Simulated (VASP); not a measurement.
# Na (Im-3m) in VASP: further runs

Runs on Na. Level: r2SCAN. Tasks: relaxation of cell and atoms, single point.

Program: VASP 6.6.1. These are calculated values, not measurements. Logs are shortened: lines on timing, memory, paths and dates and some standing lists are left out, and cuts for length are marked.

### 1 The cell of the first run

It takes space group Im-3m (No. 229, cubic). The conventional cell has a = 4.220 Å, b = 4.220 Å, c = 4.220 Å, α = 90.00°, β = 90.00°, γ = 90.00°. Na (site symmetry m-3m) has 14 Na at 3.65 to 4.22 Å within 4.8 Å.

### 2 Relaxation of cell and atoms, r2SCAN

Contents of POSCAR:

```
Na
1.0
   -2.1101023546      2.1101023546      2.1101023546
    2.1101023546     -2.1101023546      2.1101023546
    2.1101023546      2.1101023546     -2.1101023546
Na
1
Direct
    0.0000000000      0.0000000000      0.0000000000
```

Contents of INCAR.step1:

```
PREC = Accurate ; ENCUT = 550
ISMEAR = -1 ; SIGMA = 0.05
LREAL = False ; LASPH = True
NELM = 120 ; GGA = PE
ALGO = Normal ; EDIFF = 1E-5
LWAVE = True ; LCHARG = False
GGA_COMPAT = False ; IBRION = 2
ISIF = 3 ; EDIFFG = -0.005
NELMIN = 4 ; NSW = 100
```

Contents of INCAR.step2:

```
PREC = Accurate ; ENCUT = 550
EDIFF = 1E-7 ; ISMEAR = -1
SIGMA = 0.05 ; LREAL = False
LASPH = True ; NELM = 120
ALGO = Normal ; ISIF = 3
LWAVE = False ; LCHARG = False
METAGGA = R2SCAN ; LMIXTAU = True
IBRION = 2 ; NSW = 80
EDIFFG = -0.02 ; ISTART = 1
GGA_COMPAT = False ; NELMIN = 4
```

Contents of KPOINTS:

```
Automatic mesh
0
Gamma
  7 7 7
```

Potentials or basis: VASP PAW PBE potentials, release 64 (Na_pv).

On the command line:

```
$ cat potpaw_PBE.64/Na_pv/POTCAR > POTCAR
$ cp INCAR.step1 INCAR
$ mpirun -np 1 vasp_std > vasp.out
$ cp INCAR.step2 INCAR
$ mpirun -np 1 vasp_std > vasp.out
```

OUTCAR:

```text
PREC = Accurate
   ENCUT = 550
   EDIFF = 1E-7
   ISMEAR = -1
   LREAL = False
   LASPH = True
   NELM = 120
   ISIF = 3
   METAGGA = R2SCAN
   IBRION = 2
   NSW = 80
   EDIFFG = -0.02
   ISTART = 1
   NELMIN = 4

 ion  position               nearest neighbor table
   1  0.000  0.000  0.000-

  LATTYP: Found a body centered cubic cell.
 ALAT       =     4.2202047092

  Lattice vectors:

 A1 = (  -2.1101023546,   2.1101023546,   2.1101023546)
 A2 = (   2.1101023546,  -2.1101023546,   2.1101023546)
 A3 = (   2.1101023546,   2.1101023546,  -2.1101023546)

Analysis of symmetry for initial positions (statically):
=====================================================================
 Subroutine PRICEL returns:
 Original cell was already a primitive cell.

 Routine SETGRP: Setting up the symmetry group for a
 body centered cubic supercell.

 Subroutine GETGRP returns: Found 48 space group operations
 (whereof 48 operations were pure point group operations)
 out of a pool of 48 trial point group operations.

The static configuration has the point symmetry O_h .

Analysis of symmetry for dynamics (positions and initial velocities):
=====================================================================
 Subroutine PRICEL returns:
 Original cell was already a primitive cell.

 Routine SETGRP: Setting up the symmetry group for a
 body centered cubic supercell.

 Subroutine GETGRP returns: Found 48 space group operations
 (whereof 48 operations were pure point group operations)
 out of a pool of 48 trial point group operations.

The dynamic configuration has the point symmetry O_h .

 Subroutine INISYM returns: Found 48 space group operations
 (whereof 48 operations are pure point group operations),
 and found     1 'primitive' translations

----------------------------------------------------------------------------------------

                                     Primitive cell

  volume of cell :      37.5812

  direct lattice vectors                    reciprocal lattice vectors
    -2.110102355  2.110102355  2.110102355     0.000000000  0.236955330  0.236955330
     2.110102355 -2.110102355  2.110102355     0.236955330  0.000000000  0.236955330
     2.110102355  2.110102355 -2.110102355     0.236955330  0.236955330  0.000000000

  length of vectors
     3.654804487  3.654804487  3.654804487     0.335105442  0.335105442  0.335105442

  position of ions in fractional coordinates (direct lattice)
     0.000000000  0.000000000  0.000000000

  ion indices of the primitive-cell ions
   primitive index   ion index
                 1           1

----------------------------------------------------------------------------------------

 KPOINTS: Automatic mesh

Automatic generation of k-mesh.
 Grid dimensions read from file:
 generate k-points for:    7    7    7

 Generating k-lattice:

  Cartesian coordinates                     Fractional coordinates (reciprocal lattice)
     0.000000000  0.033850761  0.033850761     0.142857143  0.000000000  0.000000000
     0.033850761  0.000000000  0.033850761     0.000000000  0.142857143  0.000000000
     0.033850761  0.033850761  0.000000000     0.000000000  0.000000000  0.142857143

  Length of vectors
     0.047872206  0.047872206  0.047872206

  Shift w.r.t. Gamma in fractional coordinates (k-lattice)
     0.000000000  0.000000000  0.000000000

 Subroutine IBZKPT returns following result:
 ===========================================

 Found     20 irreducible k-points:

 Following reciprocal coordinates:
            Coordinates               Weight
  0.000000  0.000000  0.000000      1.000000
  0.142857  0.000000  0.000000     12.000000
  0.285714  0.000000  0.000000     12.000000
  0.428571  0.000000  0.000000     12.000000
  0.142857  0.142857  0.000000     24.000000
  0.285714  0.142857  0.000000     48.000000
[... 12 lines left out ...]
 -0.428571 -0.428571  0.285714      8.000000
 -0.428571  0.428571  0.428571      6.000000
   k-points           NKPTS =     20   k-points in BZ     NKDIM =     20   number of bands    NBANDS=      7
   number of dos      NEDOS =    301   number of ions     NIONS =      1
   total plane-waves  NPLWV =  21952
   dimension x,y,z NGX =    28 NGY =   28 NGZ =   28
   dimension x,y,z NGXF=    56 NGYF=   56 NGZF=   56
   ions per type =               1
   NGX,Y,Z   is equivalent  to a cutoff of  12.74, 12.74, 12.74 a.u.
   NGXF,Y,Z  is equivalent  to a cutoff of  25.47, 25.47, 25.47 a.u.
 SYSTEM =  unknown system
   PREC   = accura    normal or accurate (medium, high low for compatibility)
   ISTART =      1    job   : 0-new  1-cont  2-samecut
   ICHARG =      0    charge: 1-file 2-atom 10-const
   ISPIN  =      1    spin polarized calculation?
   LNONCOLLINEAR =      F non collinear calculations
   LSORBIT =      F    spin-orbit coupling
   LASPH  =      T    aspherical Exc in radial PAW
   ENCUT  =  550.0 eV  40.42 Ry    6.36 a.u.   6.99  6.99  6.99*2*pi/ulx,y,z
   NELM   =    120;   NELMIN=  4; NELMDL=  0     # of ELM steps
   EDIFF  = 0.1E-06   stopping-criterion for ELM
   LREAL  =      F    real-space projection
   EDIFFG = -.2E-01   stopping-criterion for IOM
   NSW    =     80    number of steps for IOM
   IBRION =      2    ionic relax: 0-MD 1-quasi-New 2-CG
   NFREE  =      1    steps in history (QN), initial steepest desc. (CG)
   ISIF   =      3    stress and relaxation
   ISYM   =      2    0-nonsym 1-usesym 2-fastsym
   POTIM  = 0.5000    time-step for ionic-motion
   TEBEG  =    0.0;   TEEND  =   0.0 temperature during run
   PSTRESS=    0.0 pullay stress
   NELECT =       7.0000    total number of electrons
   NUPDOWN=      -1.0000    fix difference up-down
   EMIN   =  10.00;   EMAX   =-10.00  energy-range for DOS
   EFERMI =   0.00;   METHOD = LEGACY
   ISMEAR =    -1;   SIGMA  =   0.05  broadening in eV -4-tet -1-fermi 0-gaus
   EFERMI_NEDOS =   21; number of points for ismear=-14 and -15
   IALGO  =     38    algorithm
   IMIX   =      4    mixing-type and parameters
     AMIX     =   0.40;   BMIX     =  1.00
     AMIX_MAG =   1.60;   BMIX_MAG =  1.00
  volume/ion in A,a.u.               =      37.58       253.61
  Fermi-wavevector in a.u.,A,eV,Ry     =   0.934941  1.766781 11.893040  0.874114
  Thomas-Fermi vector in A             =   2.061797
   LORBIT       =      0    0 simple, 1 ext, 2 COOP (PROOUT), +10 PAW based schemes
   METAGGA = R2SCAN    functional components
   LHFCALC =     F    Hartree Fock is set to
   AEXX    =    0.0000 exact exchange contribution
   IVDW    =     0    specifies the selected vdW correction
   LEPSILON=     F    determine dielectric tensor
   LRPA    =     F    only Hartree local field effects (RPA)
 conjugate gradient relaxation of ions
 non-spin polarized calculation
  energy-cutoff  :      550.00
  volume of cell :       37.58
 maximum number of plane-waves:      1115
   NGX = 13   NGY = 13   NGZ = 13

--------------------------------------- Ionic step        1  -------------------------------------------

 number of electron       7.0000010 magnetization

 Free energy of the ion-electron system (eV)
  ---------------------------------------------------
  ext. energy  EPLUGINS =         0.00000000
  ---------------------------------------------------
  free energy    TOTEN  =        -3.55842211 eV

  energy without entropy =       -3.55365809  energy(sigma->0) =       -3.55604010

------------------------ aborting loop because EDIFF is reached ----------------------------------------

  FORCE on cell =-STRESS in cart. coord.  units (eV):
  Direction    XX          YY          ZZ          XY          YZ          ZX
  --------------------------------------------------------------------------------------
  -------------------------------------------------------------------------------------
  Total        0.0234104      0.0234104      0.0234104     -0.0000000     -0.0000000      0.0000000
  in kB        0.9980432      0.9980432      0.9980432     -0.0000000     -0.0000000      0.0000000
  external PRESSURE =       0.9980432 kB  Pullay stress =       0.0000000 kB

 VOLUME and BASIS-vectors are now :
 -----------------------------------------------------------------------------
  energy-cutoff  :      550.00
  volume of cell :       37.58
      direct lattice vectors                 reciprocal lattice vectors
    -2.110102355  2.110102355  2.110102355     0.000000000  0.236955330  0.236955330
     2.110102355 -2.110102355  2.110102355     0.236955330  0.000000000  0.236955330
     2.110102355  2.110102355 -2.110102355     0.236955330  0.236955330  0.000000000

 POSITION                                       TOTAL-FORCE (eV/Angst)
 -----------------------------------------------------------------------------------
      0.00000      0.00000      0.00000        -0.000000     -0.000000      0.000000
 -----------------------------------------------------------------------------------
    total drift:                               -0.000000     -0.000000     -0.000000

  FREE ENERGIE OF THE ION-ELECTRON SYSTEM (eV)
  ---------------------------------------------------
  free  energy   TOTEN  =        -3.5584221108 eV

  energy  without entropy=       -3.5536580916  energy(sigma->0) =       -3.55604010

--------------------------------------- Ionic step        2  -------------------------------------------

 number of electron       7.0000011 magnetization

 Free energy of the ion-electron system (eV)
  ---------------------------------------------------
  ext. energy  EPLUGINS =         0.00000000
  ---------------------------------------------------
  free energy    TOTEN  =        -3.55845971 eV

  energy without entropy =       -3.55369258  energy(sigma->0) =       -3.55607615

 E-fermi :   0.2413     XC(G=0):  -6.8700

 val. band max:        0.1600794753   @ k =  -0.2857   0.4286   0.1429
 cond. band min:       0.5052992708   @ k =  -0.4286   0.4286   0.1429
 fundamental gap:      0.3452197955
 Fermi energy:         0.2413294182

 k-point     1 :       0.0000    0.0000    0.0000
  band No.  band energies     occupation
      1     -25.7261      2.00000
      2     -25.7261      2.00000
      3     -25.7261      2.00000
      4      -3.1524      2.00000
      5      12.6066      0.00000
      6      12.6066      0.00000
      7      12.6066      0.00000

 k-point     2 :       0.1429    0.0000    0.0000
  band No.  band energies     occupation
      1     -25.7326      2.00000
      2     -25.7283      2.00000
      3     -25.7261      2.00000
      4      -2.7737      2.00000
      5       9.4902      0.00000
      6      11.1260      0.00000
      7      11.7742      0.00000

 k-point     3 :       0.2857    0.0000    0.0000
  band No.  band energies     occupation
      1     -25.7470      2.00000
      2     -25.7331      2.00000
      3     -25.7261      2.00000
      4      -1.6535      2.00000
      5       5.8248      0.00000
      6       9.7090      0.00000
      7      10.7913      0.00000
[... 151 lines left out ...]
 k-point    19 :      -0.4286   -0.4286    0.2857
  band No.  band energies     occupation
      1     -25.7510      2.00000
      2     -25.7510      2.00000
      3     -25.7424      2.00000
      4       3.3318      0.00000
      5       3.3318      0.00000
      6       4.6467      0.00000
      7       8.2368      0.00000

 k-point    20 :      -0.4286    0.4286    0.4286
  band No.  band energies     occupation
      1     -25.7504      2.00000
      2     -25.7493      2.00000
      3     -25.7493      2.00000
      4       3.2463      0.00000
      5       5.1603      0.00000
      6       5.6974      0.00000
      7       5.6974      0.00000

------------------------ aborting loop because EDIFF is reached ----------------------------------------

  FORCE on cell =-STRESS in cart. coord.  units (eV):
  Direction    XX          YY          ZZ          XY          YZ          ZX
  --------------------------------------------------------------------------------------
  -------------------------------------------------------------------------------------
  Total        0.0173716      0.0173716      0.0173716      0.0000000     -0.0000000      0.0000000
  in kB        0.7380912      0.7380912      0.7380912      0.0000000     -0.0000000      0.0000000
  external PRESSURE =       0.7380912 kB  Pullay stress =       0.0000000 kB

 VOLUME and BASIS-vectors are now :
 -----------------------------------------------------------------------------
  energy-cutoff  :      550.00
  volume of cell :       37.71
      direct lattice vectors                 reciprocal lattice vectors
    -2.112485464  2.112485464  2.112485464     0.000000000  0.236688019  0.236688019
     2.112485464 -2.112485464  2.112485464     0.236688019  0.000000000  0.236688019
     2.112485464  2.112485464 -2.112485464     0.236688019  0.236688019  0.000000000

 POSITION                                       TOTAL-FORCE (eV/Angst)
 -----------------------------------------------------------------------------------
      2.11249      2.11249     -2.11249         0.000000      0.000000      0.000000
 -----------------------------------------------------------------------------------
    total drift:                                0.000000      0.000000     -0.000000

  FREE ENERGIE OF THE ION-ELECTRON SYSTEM (eV)
  ---------------------------------------------------
  free  energy   TOTEN  =        -3.5584597129 eV

  energy  without entropy=       -3.5536925835  energy(sigma->0) =       -3.55607615

 reached required accuracy - stopping structural energy minimisation
```

Wall time 48 s (1 thread of Intel Xeon 8481C, shared host); peak memory 0.15 GiB.

Results:

* Free energy: -3.5585 eV
* Relaxed volume: 37.71 Å³/atom
* Relaxed cell: a = 3.659 Å, b = 3.659 Å, c = 3.659 Å, α = 109.47°, β = 109.47°, γ = 109.47°
* Space group after relaxing (to 0.1 Å): Im-3m (No. 229)
* Energy gained by relaxing: 0.0 meV/atom
* Ionic steps: 2
* Pressure after relaxing: 0.1 GPa
* Band gap on the k mesh: zero (an odd number of electrons rules out a gap without spin polarisation)

Final structure:
```xyz
1
Lattice="-2.1125 2.1125 2.1125 2.1125 -2.1125 2.1125 2.1125 2.1125 -2.1125" Properties=species:S:1:pos:R:3 pbc="T T T"
Na    2.1125    2.1125   -2.1125
```

Caveat: the PAW data sets were made with another functional, which shifts forces and pressure a little. Zero-point motion and thermal expansion aren't in these numbers.

(Part 1 of 2 ends here.)

The gap in the log of VASP goes by the Fermi energy; the results here count the filled bands.